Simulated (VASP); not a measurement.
# Al7Ni8 (a cell with a defect) in VASP: notebook

The runs below take Al7Ni8 (a cell with a defect) through single point, relaxation of the atoms, with r2SCAN, PBE.

Everything below comes from runs of VASP 6.6.1. Logs are shortened: lines on timing, memory, paths and dates and some standing lists are left out, and cuts for length are marked.

## 1. The cell of the first run

The cell holds a defect, 15 atoms: a = 5.784 Å, b = 5.784 Å, c = 5.784 Å, α = 90.00°, β = 90.00°, γ = 90.00°.

## 2. Single point, r2SCAN

Contents of POSCAR:

```
Al7Ni8
1.0
    5.7842961100      0.0000000000      0.0000000000
    0.0000000000      5.7842961100      0.0000000000
    0.0000000000      0.0000000000      5.7842961100
Ni Al
8 7
Direct
    0.0016240400      0.0000568200     -0.0000008500
    0.0015923900      0.0000571400      0.5016632200
    0.0015960900      0.4980944400     -0.0001970000
    0.0016064000      0.4982048200      0.5017267800
    0.4996925400      0.0003372800     -0.0003362200
    0.4998045900      0.0001746100      0.5018086800
    0.4998530000      0.4981052500     -0.0001895400
    0.4998798400      0.4981674800      0.5017224400
    0.2507055300      0.2491232500      1.2508555700
    0.2508184800      0.7490775100      0.2507631900
    0.2507346500      0.7490540000      0.7507710300
    0.7507030500      0.2491286000      0.2508717500
    0.7508122600      0.2491310200      0.7507133200
    0.7506466900      0.7491595800      0.2507482600
    0.7507646000      0.7492426100      0.7507936900
```

Contents of INCAR.step1:

```
SYSTEM = Al7Ni8
PREC = Accurate
ENCUT = 580
ISMEAR = 1
SIGMA = 0.1
LREAL = .False.
LASPH = .True.
NELM = 120
NBANDS = 64
GGA = PE
ALGO = Normal
EDIFF = 1E-5
LWAVE = .True.
LCHARG = .False.
GGA_COMPAT = .False.
```

Contents of INCAR.step2:

```
SYSTEM = Al7Ni8
PREC = Accurate
ENCUT = 580
EDIFF = 1E-6
ISMEAR = 1
SIGMA = 0.1
LREAL = .False.
LASPH = .True.
NELM = 120
ALGO = Normal
ISIF = 2
LWAVE = .False.
LCHARG = .True.
METAGGA = R2SCAN
LMIXTAU = .True.
LELF = .True.
LVHAR = .True.
NBANDS = 64
ISTART = 1
GGA_COMPAT = .False.
```

Contents of KPOINTS:

```
Automatic mesh
0
Gamma
  3 3 3
  0 0 0
```

Potentials or basis: VASP PAW PBE potentials, release 64 (Ni, Al).

Launch:

```bash
> cat potpaw_PBE.64/Ni/POTCAR potpaw_PBE.64/Al/POTCAR > POTCAR
> cp INCAR.step1 INCAR
> mpirun -np 1 vasp_std > vasp.out
> cp INCAR.step2 INCAR
> mpirun -np 1 vasp_std > vasp.out
```

OUTCAR:

```text
SYSTEM = Al7Ni8
   PREC = Accurate
   ENCUT = 580
   EDIFF = 1E-6
   ISMEAR = 1
   LREAL = .False.
   LASPH = .True.
   NELM = 120
   ISIF = 2
   METAGGA = R2SCAN
   ISTART = 1

 ion  position               nearest neighbor table
   1  0.002  0.000  1.000-   9 2.50  13 2.50  11 2.50  12 2.51  15 2.51  10 2.51  14 2.51   3 2.88
                             5 2.88   2 2.88   2 2.90   5 2.90   3 2.90
   2  0.002  0.000  0.502-  13 2.50   9 2.50  11 2.50  12 2.51  15 2.51  10 2.51  14 2.51   4 2.88
                             6 2.88   1 2.88   1 2.90   6 2.90   4 2.90
   3  0.002  0.498  1.000-  13 2.50  11 2.50   9 2.50  12 2.51  15 2.51  10 2.51  14 2.51   1 2.88
                             4 2.88   7 2.88   7 2.90   4 2.90   1 2.90
   4  0.002  0.498  0.502-  13 2.50  11 2.50   9 2.50  12 2.51  15 2.51  10 2.51  14 2.51   3 2.88
                             2 2.88   8 2.88   8 2.90   2 2.90   3 2.90
   5  0.500  0.000  1.000-  13 2.50   9 2.50  11 2.50  12 2.51  15 2.51  10 2.51  14 2.52   7 2.88
                             6 2.88   1 2.88   1 2.90   6 2.90   7 2.91
   6  0.500  0.000  0.502-  13 2.50   9 2.50  11 2.50  12 2.51  15 2.51  10 2.51  14 2.51   5 2.88
                             8 2.88   2 2.88   2 2.90   8 2.90   5 2.90
   7  0.500  0.498  1.000-  13 2.50  11 2.50   9 2.50  12 2.51  10 2.51  15 2.51  14 2.51   5 2.88
                             8 2.88   3 2.88   3 2.90   8 2.90   5 2.91
   8  0.500  0.498  0.502-  13 2.50  11 2.50   9 2.50  12 2.51  10 2.51  15 2.51  14 2.51   6 2.88
                             7 2.88   4 2.88   4 2.90   7 2.90   6 2.90
   9  0.251  0.249  0.251-   5 2.50   2 2.50   6 2.50   1 2.50   4 2.50   8 2.50   3 2.50   7 2.50
                            10 2.89  12 2.89  12 2.89  10 2.89
  10  0.251  0.749  0.251-   8 2.51   1 2.51   7 2.51   4 2.51   2 2.51   6 2.51   3 2.51   5 2.51
                            14 2.89   9 2.89  11 2.89  11 2.89   9 2.89  14 2.89
  11  0.251  0.749  0.751-   4 2.50   8 2.50   7 2.50   3 2.50   5 2.50   6 2.50   2 2.50   1 2.50
                            15 2.89  10 2.89  10 2.89  15 2.89
  12  0.751  0.249  0.251-   8 2.51   2 2.51   6 2.51   4 2.51   1 2.51   7 2.51   3 2.51   5 2.51
                            13 2.89  14 2.89   9 2.89   9 2.89  14 2.89  13 2.89
  13  0.751  0.249  0.751-   3 2.50   4 2.50   5 2.50   6 2.50   2 2.50   8 2.50   7 2.50   1 2.50
                            12 2.89  15 2.89  15 2.89  12 2.89
  14  0.751  0.749  0.251-   1 2.51   8 2.51   2 2.51   7 2.51   4 2.51   6 2.51   3 2.51   5 2.52
                            10 2.89  15 2.89  12 2.89  12 2.89  15 2.89  10 2.89
  15  0.751  0.749  0.751-   2 2.51   6 2.51   1 2.51   4 2.51   3 2.51   8 2.51   5 2.51   7 2.51
                            13 2.89  14 2.89  11 2.89  11 2.89  14 2.89  13 2.89

  LATTYP: Found a simple cubic cell.
 ALAT       =     5.7842961100

  Lattice vectors:

 A1 = (   5.7842961100,   0.0000000000,   0.0000000000)
 A2 = (   0.0000000000,   5.7842961100,   0.0000000000)
 A3 = (   0.0000000000,   0.0000000000,   5.7842961100)

Analysis of symmetry for initial positions (statically):
=====================================================================
 Subroutine PRICEL returns:
 Original cell was already a primitive cell.

 Routine SETGRP: Setting up the symmetry group for a
 simple cubic supercell.

 Subroutine GETGRP returns: Found  1 space group operations
 (whereof  1 operations were pure point group operations)
 out of a pool of 48 trial point group operations.

The static configuration has the point symmetry C_1 .

Analysis of symmetry for dynamics (positions and initial velocities):
=====================================================================
 Subroutine PRICEL returns:
 Original cell was already a primitive cell.

 Routine SETGRP: Setting up the symmetry group for a
 simple cubic supercell.

 Subroutine GETGRP returns: Found  1 space group operations
 (whereof  1 operations were pure point group operations)
 out of a pool of 48 trial point group operations.

The dynamic configuration has the point symmetry C_1 .

 Subroutine INISYM returns: Found  1 space group operations
 (whereof  1 operations are pure point group operations),
 and found     1 'primitive' translations

----------------------------------------------------------------------------------------

                                     Primitive cell

  volume of cell :     193.5315

  direct lattice vectors                    reciprocal lattice vectors
     5.784296110  0.000000000  0.000000000     0.172881882  0.000000000  0.000000000
     0.000000000  5.784296110  0.000000000     0.000000000  0.172881882  0.000000000
     0.000000000  0.000000000  5.784296110     0.000000000  0.000000000  0.172881882

[... 71 lines left out ...]
  0.000000  0.333333  0.333333      2.000000
  0.333333  0.000000  0.333333      2.000000
 -0.333333  0.333333  0.000000      2.000000
 -0.333333  0.000000  0.333333      2.000000
  0.000000 -0.333333  0.333333      2.000000
  0.333333  0.333333  0.333333      2.000000
 -0.333333  0.333333  0.333333      2.000000
 -0.333333 -0.333333  0.333333      2.000000
  0.333333 -0.333333  0.333333      2.000000
   k-points           NKPTS =     14   k-points in BZ     NKDIM =     14   number of bands    NBANDS=     64
   number of dos      NEDOS =    301   number of ions     NIONS =     15
   total plane-waves  NPLWV = 110592
   dimension x,y,z NGX =    48 NGY =   48 NGZ =   48
   dimension x,y,z NGXF=    96 NGYF=   96 NGZF=   96
   ions per type =               8   7
   NGX,Y,Z   is equivalent  to a cutoff of  13.80, 13.80, 13.80 a.u.
   NGXF,Y,Z  is equivalent  to a cutoff of  27.59, 27.59, 27.59 a.u.
 SYSTEM =  Al7Ni8
   PREC   = accura    normal or accurate (medium, high low for compatibility)
   ISTART =      1    job   : 0-new  1-cont  2-samecut
   ICHARG =      0    charge: 1-file 2-atom 10-const
   ISPIN  =      1    spin polarized calculation?
   LNONCOLLINEAR =      F non collinear calculations
   LSORBIT =      F    spin-orbit coupling
   LASPH  =      T    aspherical Exc in radial PAW
   ENCUT  =  580.0 eV  42.63 Ry    6.53 a.u.  11.36 11.36 11.36*2*pi/ulx,y,z
   NELM   =    120;   NELMIN=  2; NELMDL=  0     # of ELM steps
   EDIFF  = 0.1E-05   stopping-criterion for ELM
   LREAL  =      F    real-space projection
   EDIFFG = 0.1E-04   stopping-criterion for IOM
   NSW    =      0    number of steps for IOM
   IBRION =     -1    ionic relax: 0-MD 1-quasi-New 2-CG
   NFREE  =      0    steps in history (QN), initial steepest desc. (CG)
   ISIF   =      2    stress and relaxation
   ISYM   =      2    0-nonsym 1-usesym 2-fastsym
   POTIM  = 0.5000    time-step for ionic-motion
   TEBEG  =    0.0;   TEEND  =   0.0 temperature during run
   PSTRESS=    0.0 pullay stress
   NELECT =     101.0000    total number of electrons
   NUPDOWN=      -1.0000    fix difference up-down
   EMIN   =  10.00;   EMAX   =-10.00  energy-range for DOS
   EFERMI =   0.00;   METHOD = LEGACY
   ISMEAR =     1;   SIGMA  =   0.10  broadening in eV -4-tet -1-fermi 0-gaus
   EFERMI_NEDOS =   21; number of points for ismear=-14 and -15
   IALGO  =     38    algorithm
   IMIX   =      4    mixing-type and parameters
     AMIX     =   0.40;   BMIX     =  1.00
     AMIX_MAG =   1.60;   BMIX_MAG =  1.00
  volume/ion in A,a.u.               =      12.90        87.07
  Fermi-wavevector in a.u.,A,eV,Ry     =   1.318049  2.490751 23.636751  1.737252
  Thomas-Fermi vector in A             =   2.448046
   LORBIT       =      0    0 simple, 1 ext, 2 COOP (PROOUT), +10 PAW based schemes
   METAGGA = R2SCAN    functional components
   LHFCALC =     F    Hartree Fock is set to
   AEXX    =    0.0000 exact exchange contribution
   IVDW    =     0    specifies the selected vdW correction
   LEPSILON=     F    determine dielectric tensor
   LRPA    =     F    only Hartree local field effects (RPA)
 non-spin polarized calculation
 Methfessel and Paxton  Order N= 1 SIGMA  =   0.10
  energy-cutoff  :      580.00
  volume of cell :      193.53
 maximum number of plane-waves:      6187
 NGX is ok and might be reduce to    48

 number of electron     101.0000077 magnetization

 Free energy of the ion-electron system (eV)
  ---------------------------------------------------
  ext. energy  EPLUGINS =         0.00000000
  ---------------------------------------------------
  free energy    TOTEN  =      -150.64035967 eV

  energy without entropy =     -150.61151067  energy(sigma->0) =     -150.63074334

 E-fermi :   8.7805     XC(G=0): -12.5681

 val. band max:        8.7732852214   @ k =   0.0000  -0.3333   0.3333
 cond. band min:       8.7816839559   @ k =   0.3333   0.0000   0.3333
 fundamental gap:      0.0083987345
 Fermi energy:         8.7805310210

 k-point     1 :       0.0000    0.0000    0.0000
  band No.  band energies     occupation
      1      -2.4691      2.00000
      2       1.6575      2.00000
      3       1.6578      2.00000
      4       2.0202      2.00000
      5       2.0203      2.00000
      6       2.0204      2.00000
[... 899 lines left out ...]
     61      12.3420      0.00000
     62      13.3656      0.00000
 [bands above 62 left out]

------------------------ aborting loop because EDIFF is reached ----------------------------------------

  FORCE on cell =-STRESS in cart. coord.  units (eV):
  Direction    XX          YY          ZZ          XY          YZ          ZX
  --------------------------------------------------------------------------------------
  -------------------------------------------------------------------------------------
  Total      -11.2036387    -11.2076765    -11.2057323      0.0084156      0.0005056     -0.0030256
  in kB      -92.7508988    -92.7843258    -92.7682304      0.0696698      0.0041857     -0.0250482
  external PRESSURE =     -92.7678183 kB  Pullay stress =       0.0000000 kB

 VOLUME and BASIS-vectors are now :
 -----------------------------------------------------------------------------
  energy-cutoff  :      580.00
  volume of cell :      193.53
      direct lattice vectors                 reciprocal lattice vectors
     5.784296110  0.000000000  0.000000000     0.172881882  0.000000000  0.000000000
     0.000000000  5.784296110  0.000000000     0.000000000  0.172881882  0.000000000
     0.000000000  0.000000000  5.784296110     0.000000000  0.000000000  0.172881882

 POSITION                                       TOTAL-FORCE (eV/Angst)
 -----------------------------------------------------------------------------------
      0.00939      0.00033      5.78429        -0.035278     -0.038769      0.034622
      0.00921      0.00033      2.90177        -0.033632     -0.040581     -0.037290
      0.00923      2.88113      5.78316        -0.035138      0.041662      0.040063
      0.00929      2.88176      2.90214        -0.035384      0.039891     -0.038584
      2.89037      0.00195      5.78235         0.038387     -0.045065      0.042152
      2.89102      0.00101      2.90261         0.035369     -0.042096     -0.039281
      2.89130      2.88119      5.78320         0.036087      0.039813      0.038123
      2.89145      2.88155      2.90211         0.034953      0.040194     -0.037197
      1.45016      1.44100      1.45102        -0.000217      0.002178     -0.001298
      1.45081      4.33289      1.45049        -0.003100      0.001897     -0.000898
      1.45032      4.33275      4.34268        -0.001530      0.002560      0.001084
      4.34229      1.44103      1.45112         0.000265      0.000242     -0.004716
      4.34292      1.44105      4.34235         0.000107      0.000823      0.003295
      4.34196      4.33336      1.45040         0.000988      0.000404     -0.000929
      4.34264      4.33384      4.34281        -0.001875     -0.003153      0.000854
 -----------------------------------------------------------------------------------
    total drift:                                0.003526     -0.003886      0.003716

  FREE ENERGIE OF THE ION-ELECTRON SYSTEM (eV)
  ---------------------------------------------------
  free  energy   TOTEN  =      -150.6403596686 eV

  energy  without entropy=     -150.6115106722  energy(sigma->0) =     -150.63074334
```

Wall time 35 min (1 thread of Oxide Virtual Turin-like, shared host); peak memory 0.4 GiB.

What came out:

```yaml
Free_energy: -150.6404 eV
Pressure: -9.3 GPa
Largest_force: 0.073 eV/Å
Band_gap_on_the_k_mesh: zero (an odd number of electrons rules out a gap without spin polarisation)
```

Forces on the atoms (eV/Å):
```
Ni  -0.035 -0.039  0.035
Ni  -0.034 -0.041 -0.037
Ni  -0.035  0.042  0.040
Ni  -0.035  0.040 -0.039
Ni   0.038 -0.045  0.042
Ni   0.035 -0.042 -0.039
Ni   0.036  0.040  0.038
Ni   0.035  0.040 -0.037
Al   0.000  0.002 -0.001
Al  -0.003  0.002 -0.001
Al  -0.002  0.003  0.001
Al   0.000  0.000 -0.005
Al   0.000  0.001  0.003
Al   0.001  0.000 -0.001
Al  -0.002 -0.003  0.001
```

Levels at points of the mesh, in eV from the Fermi level:
```tsv
k point	band 47	band 48	band 49	band 50	band 51	band 52	band 53	band 54	band 55	band 56
(0.00, 0.00, 0.00)	-1.00	-1.00	-0.97	-0.97	-0.50	-0.50	-0.50	1.66	1.66	1.66
```

Caveat: the k points lie up to 0.36 Å⁻¹ apart, too coarse for converged energies and pressures of a metal; the PAW data sets were made with another functional, which shifts forces and pressure a little. Spin polarisation is off, so any magnetic state and its effect on volume and gap are missing.

(Part 1 of 2 ends here.)

The gap in the log of VASP goes by the Fermi energy; the results here count the filled bands.